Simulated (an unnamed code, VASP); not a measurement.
**One calculation of Bi, two programs**

```xyz
2
Lattice="0.0000 3.6183 3.6183 3.6183 0.0000 3.6183 3.6183 3.6183 0.0000" Properties=species:S:1:pos:R:3 pbc="T T T"
Bi    0.9046    0.9046    0.9046
Bi    6.3320    6.3320    6.3320
```

Alike in both runs: functional r2SCAN; k mesh 8 × 8 × 8; occupations fermi-dirac, width 0.1 eV; no spin polarisation.

The unnamed code relaxed the structure, and its values are those at the end. VASP's run is a single point on that final structure, the one shown.

```csv
,VASP,unnamed code
version,VASP 6.6.1,unnamed code
potentials or method,"VASP PAW PBE potentials, release 64 (Bi_d)","plane waves (500 eV) with PAW, scalar-relativistic"
plane-wave cutoff (eV),550,500
valence electrons in the cell,30,30
```

```tsv
	VASP	unnamed code	unnamed code less VASP
pressure (GPa)	0.0	0.0	+0.04
```

VASP's potentials were made for PBE, not for r2SCAN.

Neither program's run includes spin-orbit coupling.

Cost of the runs:

|  | unnamed code | VASP |
| --- | --- | --- |
| wall time | 54 s | not given |
| run on | 1 thread | 1 core |
| processor | Intel Xeon Platinum 8259CL (Skylake/Cascade Lake) | Intel Xeon 6975P-C (Granite Rapids) |
| launch command | `dft run input.yaml --threads 1 --pin off --max-ram 3584MiB --backend cpu --events-out ev --progress --plain --runs-dir out` | `mpirun -np 1 vasp_std > vasp.out` |

Each time is that of a single run on a shared host, so it is rough. The unnamed code's time covers its whole relaxation, of 5 steps. The unnamed code was a development build. These times show the scale of the cost.
